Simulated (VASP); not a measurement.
# Rh in VASP: single point with LDA

Aim: the single point of Rh with LDA.

All numbers are computed with VASP 6.6.1; they aren't measurements. Logs are shortened: lines on timing, memory, paths and dates and some standing lists are left out, and cuts for length are marked.

## Step 1: The cell of the first run

The cell holds a slab with vacuum, 4 atoms: a = 2.674 Å, b = 2.674 Å, c = 27.141 Å, α = 90.00°, β = 90.00°, γ = 120.00°.

## Step 2: Single point, LDA

The input, INCAR:

```
ALGO     = Normal         # electronic algorithm
DIPOL    = 0.5 0.5 0.650
EDIFF    = 1E-6           # SCF threshold, eV
ENCUT    = 400            # plane-wave cutoff, eV
GGA      = CA             # functional
GGA_COMPAT= F            
IDIPOL   = 3            
ISIF     = 2              # what is computed and relaxed
ISMEAR   = 1              # smearing method
LASPH    = T              # aspherical terms in the spheres
LCHARG   = T              # write CHGCAR
LDIPOL   = T            
LELF     = T              # ELF
LREAL    = F              # projectors in reciprocal space
LVACPOTAV= T            
LVHAR    = T            
LWAVE    = F              # write WAVECAR
NBANDS   = 38             # bands
NELM     = 120            # most SCF steps
NELMDL   = -8           
PREC     = Accurate       # precision mode
SIGMA    = 0.1            # smearing width, eV
```

The input, KPOINTS:

```
k-points
0
Gamma
  15 15 1
```

The input, POSCAR:

```
Rh
1.0
    2.6744757813      0.0000000000      0.0000000000
   -1.3372378907      2.3161639684      0.0000000000
    0.0000000000      0.0000000000     27.1409430057
Rh
4
Direct
    0.3333333333      0.6666666667      0.5301570177
    0.0000000000      1.0000000000      0.6109971135
    0.6666666667      0.3333333333      0.6898352685
    0.3333333333      0.6666666667      0.7676058878
```

Potentials or basis: VASP PAW LDA potentials, release 64 (Rh_pv).

Command:

```bash
> cat potpaw_LDA.64/Rh_pv/POTCAR > POTCAR
> mpirun -np 1 vasp_std > vasp.out
```

OUTCAR:

```text
EDIFF = 1E-6
   ENCUT = 400
   GGA = CA
   ISIF = 2
   ISMEAR = 1
   LASPH = T
   LREAL = F
   NELM = 120
   NELMDL = -8
   PREC = Accurate

 ion  position               nearest neighbor table
   1  0.333  0.667  0.530-   2 2.68   2 2.68   2 2.68
   2  0.000  0.000  0.611-   3 2.64   3 2.64   3 2.64   1 2.68   1 2.68   1 2.68
   3  0.667  0.333  0.690-   4 2.62   4 2.62   4 2.62   2 2.64   2 2.64   2 2.64
   4  0.333  0.667  0.768-   3 2.62   3 2.62   3 2.62

  LATTYP: Found a hexagonal cell.
 ALAT       =     2.6744757813
 C/A-ratio  =    10.1481356442

  Lattice vectors:

 A1 = (   2.6744757813,   0.0000000000,   0.0000000000)
 A2 = (  -1.3372378907,   2.3161639684,   0.0000000000)
 A3 = (   0.0000000000,   0.0000000000,  27.1409430057)

Analysis of symmetry for initial positions (statically):
=====================================================================
 Subroutine PRICEL returns:
 Original cell was already a primitive cell.

 Routine SETGRP: Setting up the symmetry group for a
 hexagonal supercell.

 Subroutine GETGRP returns: Found  6 space group operations
 (whereof  6 operations were pure point group operations)
 out of a pool of 24 trial point group operations.

The static configuration has the point symmetry C_3v.

Analysis of symmetry for dynamics (positions and initial velocities):
=====================================================================
 Subroutine PRICEL returns:
 Original cell was already a primitive cell.

 Routine SETGRP: Setting up the symmetry group for a
 hexagonal supercell.

 Subroutine GETGRP returns: Found  6 space group operations
 (whereof  6 operations were pure point group operations)
 out of a pool of 24 trial point group operations.

The dynamic configuration has the point symmetry C_3v.

 Subroutine INISYM returns: Found  6 space group operations
 (whereof  6 operations are pure point group operations),
 and found     1 'primitive' translations

----------------------------------------------------------------------------------------

                                     Primitive cell

  volume of cell :     168.1252

  direct lattice vectors                    reciprocal lattice vectors
     2.674475781  0.000000000  0.000000000     0.373905050  0.215874181  0.000000000
    -1.337237891  2.316163968  0.000000000     0.000000000  0.431748362  0.000000000
     0.000000000  0.000000000 27.140943006     0.000000000  0.000000000  0.036844704

  length of vectors
     2.674475781  2.674475781 27.140943006     0.431748362  0.431748362  0.036844704

  position of ions in fractional coordinates (direct lattice)
     0.333333333  0.666666667  0.530157018
     0.000000000  0.000000000  0.610997113
     0.666666667  0.333333333  0.689835268
     0.333333333  0.666666667  0.767605888

  ion indices of the primitive-cell ions
   primitive index   ion index
                 1           1
                 2           2
                 3           3
                 4           4

----------------------------------------------------------------------------------------

 KPOINTS: k-points

Automatic generation of k-mesh.
 Grid dimensions read from file:
 generate k-points for:   15   15    1

 Generating k-lattice:

  Cartesian coordinates                     Fractional coordinates (reciprocal lattice)
     0.024927003  0.014391612  0.000000000     0.066666667  0.000000000  0.000000000
     0.000000000  0.028783224  0.000000000     0.000000000  0.066666667  0.000000000
     0.000000000  0.000000000  0.036844704     0.000000000  0.000000000  1.000000000

  Length of vectors
     0.028783224  0.028783224  0.036844704

  Shift w.r.t. Gamma in fractional coordinates (k-lattice)
     0.000000000  0.000000000  0.000000000

 Subroutine IBZKPT returns following result:
 ===========================================

 Found     27 irreducible k-points:

 Following reciprocal coordinates:
            Coordinates               Weight
  0.000000  0.000000  0.000000      1.000000
  0.066667  0.000000  0.000000      6.000000
  0.133333  0.000000  0.000000      6.000000
  0.200000  0.000000  0.000000      6.000000
  0.266667  0.000000  0.000000      6.000000
  0.333333  0.000000  0.000000      6.000000
[... 16 lines left out ...]
  0.333333  0.200000  0.000000     12.000000
  0.400000  0.200000  0.000000      6.000000
 [... further k-points ...]
   k-points           NKPTS =     27   k-points in BZ     NKDIM =     27   number of bands    NBANDS=     38
   number of dos      NEDOS =    301   number of ions     NIONS =      4
   total plane-waves  NPLWV =  58320
   dimension x,y,z NGX =    18 NGY =   18 NGZ =  180
   dimension x,y,z NGXF=    36 NGYF=   36 NGZF=  360
   ions per type =               4
   NGX,Y,Z   is equivalent  to a cutoff of  11.19, 11.19, 11.03 a.u.
   NGXF,Y,Z  is equivalent  to a cutoff of  22.38, 22.38, 22.05 a.u.
 SYSTEM =  unknown system
   PREC   = accura    normal or accurate (medium, high low for compatibility)
   ISTART =      0    job   : 0-new  1-cont  2-samecut
   ICHARG =      2    charge: 1-file 2-atom 10-const
   ISPIN  =      1    spin polarized calculation?
   LNONCOLLINEAR =      F non collinear calculations
   LSORBIT =      F    spin-orbit coupling
   LASPH  =      T    aspherical Exc in radial PAW
   ENCUT  =  400.0 eV  29.40 Ry    5.42 a.u.   4.36  4.36 44.26*2*pi/ulx,y,z
   NELM   =    120;   NELMIN=  2; NELMDL= -8     # of ELM steps
   EDIFF  = 0.1E-05   stopping-criterion for ELM
   LREAL  =      F    real-space projection
   EDIFFG = 0.1E-04   stopping-criterion for IOM
   NSW    =      0    number of steps for IOM
   IBRION =     -1    ionic relax: 0-MD 1-quasi-New 2-CG
   NFREE  =      0    steps in history (QN), initial steepest desc. (CG)
   ISIF   =      2    stress and relaxation
   ISYM   =      2    0-nonsym 1-usesym 2-fastsym
   POTIM  = 0.5000    time-step for ionic-motion
   TEBEG  =    0.0;   TEEND  =   0.0 temperature during run
   PSTRESS=    0.0 pullay stress
   NELECT =      60.0000    total number of electrons
   NUPDOWN=      -1.0000    fix difference up-down
   EMIN   =  10.00;   EMAX   =-10.00  energy-range for DOS
   EFERMI =   0.00;   METHOD = LEGACY
   ISMEAR =     1;   SIGMA  =   0.10  broadening in eV -4-tet -1-fermi 0-gaus
   EFERMI_NEDOS =   21; number of points for ismear=-14 and -15
   IALGO  =     38    algorithm
   IMIX   =      4    mixing-type and parameters
     AMIX     =   0.40;   BMIX     =  1.00
     AMIX_MAG =   1.60;   BMIX_MAG =  1.00
  volume/ion in A,a.u.               =      42.03       283.64
  Fermi-wavevector in a.u.,A,eV,Ry     =   1.161219  2.194386 18.346510  1.348430
  Thomas-Fermi vector in A             =   2.297794
   LORBIT       =      0    0 simple, 1 ext, 2 COOP (PROOUT), +10 PAW based schemes
   GGA     = CA    functional components
   LHFCALC =     F    Hartree Fock is set to
   AEXX    =    0.0000 exact exchange contribution
   IVDW    =     0    specifies the selected vdW correction
   LEPSILON=     F    determine dielectric tensor
   LRPA    =     F    only Hartree local field effects (RPA)
 non-spin polarized calculation
 Methfessel and Paxton  Order N= 1 SIGMA  =   0.10
  energy-cutoff  :      400.00
  volume of cell :      168.13
 maximum number of plane-waves:      3131
 NGX is ok and might be reduce to    18

 dipolmoment           0.000000      0.000000      0.001010 electrons x Angstroem

 number of electron      60.0000032 magnetization

 dipolmoment           0.000000      0.000000     -0.001287 electrons x Angstroem

 Free energy of the ion-electron system (eV)
  ---------------------------------------------------
  ext. energy  EPLUGINS =         0.00000000
  ---------------------------------------------------
  free energy    TOTEN  =       -32.67762791 eV

  energy without entropy =      -32.67811843  energy(sigma->0) =      -32.67779142

 E-fermi :   0.1398     XC(G=0):  -5.3879

 val. band max:        0.1268665682   @ k =   0.0000   0.0000   0.0000
 cond. band min:       0.1619700989   @ k =   0.3333   0.0000   0.0000
 fundamental gap:      0.0351035308
 Fermi energy:         0.1397507941

 k-point     1 :       0.0000    0.0000    0.0000
  band No.  band energies     occupation
      1     -46.9224      2.00000
      2     -46.4915      2.00000
      3     -46.2964      2.00000
      4     -46.2964      2.00000
      5     -46.1937      2.00000
      6     -46.1937      2.00000
[... 30 lines left out ...]
     37       1.1774     -0.00000
     38       5.4813      0.00000

 k-point     2 :       0.0667    0.0000    0.0000
  band No.  band energies     occupation
      1     -46.9145      2.00000
      2     -46.4957      2.00000
      3     -46.3183      2.00000
      4     -46.3036      2.00000
      5     -46.2214      2.00000
      6     -46.1994      2.00000
[... 30 lines left out ...]
     37       2.0920     -0.00000
     38       5.6139      0.00000

 k-point     3 :       0.1333    0.0000    0.0000
  band No.  band energies     occupation
      1     -46.8921      2.00000
      2     -46.5175      2.00000
      3     -46.3724      2.00000
      4     -46.3239      2.00000
      5     -46.2955      2.00000
      6     -46.2155      2.00000
[... 30 lines left out ...]
     37       3.3070      0.00000
     38       6.0099      0.00000

 k-point     4 :       0.2000    0.0000    0.0000
  band No.  band energies     occupation
      1     -46.8605      2.00000
      2     -46.5827      2.00000
      3     -46.4339      2.00000
      4     -46.3850      2.00000
      5     -46.3537      2.00000
      6     -46.2392      2.00000
[... 30 lines left out ...]
     37       4.5350      0.00000
     38       6.6364      0.00000
[... 703 lines left out ...]
      4     -46.5287      2.00000
      5     -46.4554      2.00000
      6     -46.4052      2.00000
[... 30 lines left out ...]
     37       8.4839      0.00000
     38       9.7174      0.00000

 k-point    23 :       0.3333    0.2000    0.0000
  band No.  band energies     occupation
      1     -46.8641      2.00000
      2     -46.8130      2.00000
      3     -46.6417      2.00000
      4     -46.5750      2.00000
      5     -46.4655      2.00000
      6     -46.4378      2.00000
[... 30 lines left out ...]
     37       8.7109      0.00000
     38       9.0319      0.00000

 k-point    24 :       0.4000    0.2000    0.0000
  band No.  band energies     occupation
      1     -46.8763      2.00000
      2     -46.8185      2.00000
      3     -46.6368      2.00000
      4     -46.5951      2.00000
      5     -46.4624      2.00000
      6     -46.4559      2.00000
[... 30 lines left out ...]
     37       8.5264      0.00000
     38       8.5852      0.00000

 [... further k-points ...]

------------------------ aborting loop because EDIFF is reached ----------------------------------------

  FORCE on cell =-STRESS in cart. coord.  units (eV):
  Direction    XX          YY          ZZ          XY          YZ          ZX
  --------------------------------------------------------------------------------------
  -------------------------------------------------------------------------------------
  Total       -4.8468091     -4.8468091     -1.7759659      0.0000000      0.0000000      0.0000000
  in kB      -46.1884722    -46.1884722    -16.9243621      0.0000000      0.0000000      0.0000000
  external PRESSURE =     -36.4337689 kB  Pullay stress =       0.0000000 kB

 VOLUME and BASIS-vectors are now :
 -----------------------------------------------------------------------------
  energy-cutoff  :      400.00
  volume of cell :      168.13
      direct lattice vectors                 reciprocal lattice vectors
     2.674475781  0.000000000  0.000000000     0.373905050  0.215874181  0.000000000
    -1.337237891  2.316163968  0.000000000     0.000000000  0.431748362  0.000000000
     0.000000000  0.000000000 27.140943006     0.000000000  0.000000000  0.036844704

 POSITION                                       TOTAL-FORCE (eV/Angst)
 -----------------------------------------------------------------------------------
     -0.00000      1.54411     14.38896         0.000000     -0.000000      0.547925
      0.00000      0.00000     16.58304         0.000000     -0.000000     -0.347724
      1.33724      0.77205     18.72278        -0.000000     -0.000000     -0.358115
     -0.00000      1.54411     20.83355        -0.000000      0.000000      0.157913
 -----------------------------------------------------------------------------------
    total drift:                                0.000000      0.000000      0.000909

  FREE ENERGIE OF THE ION-ELECTRON SYSTEM (eV)
  ---------------------------------------------------
  free  energy   TOTEN  =       -32.6776279133 eV

  energy  without entropy=      -32.6781184329  energy(sigma->0) =      -32.67779142

 vacuum level on the upper side and lower side of the slab         5.650         5.688
```

It took 6 min on 1 thread of Intel Xeon 8481C, shared host; peak memory 0.23 GiB.

What came out:

```yaml
Free_energy: -32.6776 eV
Largest_force: 0.548 eV/Å
Band_gap_on_the_k_mesh: zero (bands 30 and 31 overlap by 1.63 eV)
```

Forces in eV/Å, atoms in the order of the input:
```
Rh   0.000  0.000  0.548
Rh   0.000  0.000 -0.348
Rh   0.000  0.000 -0.358
Rh   0.000  0.000  0.158
```

Levels at points of the mesh, in eV from the Fermi level:
```csv
k point,band 25,band 26,band 27,band 28,band 29,band 30,band 31,band 32,band 33,band 34
"(0.00, 0.00, 0.00)",-2.49,-2.49,-2.03,-1.10,-1.10,-0.80,-0.80,-0.01,-0.01,0.06
```

The gap in the log of VASP goes by the Fermi energy; the results here count the filled bands.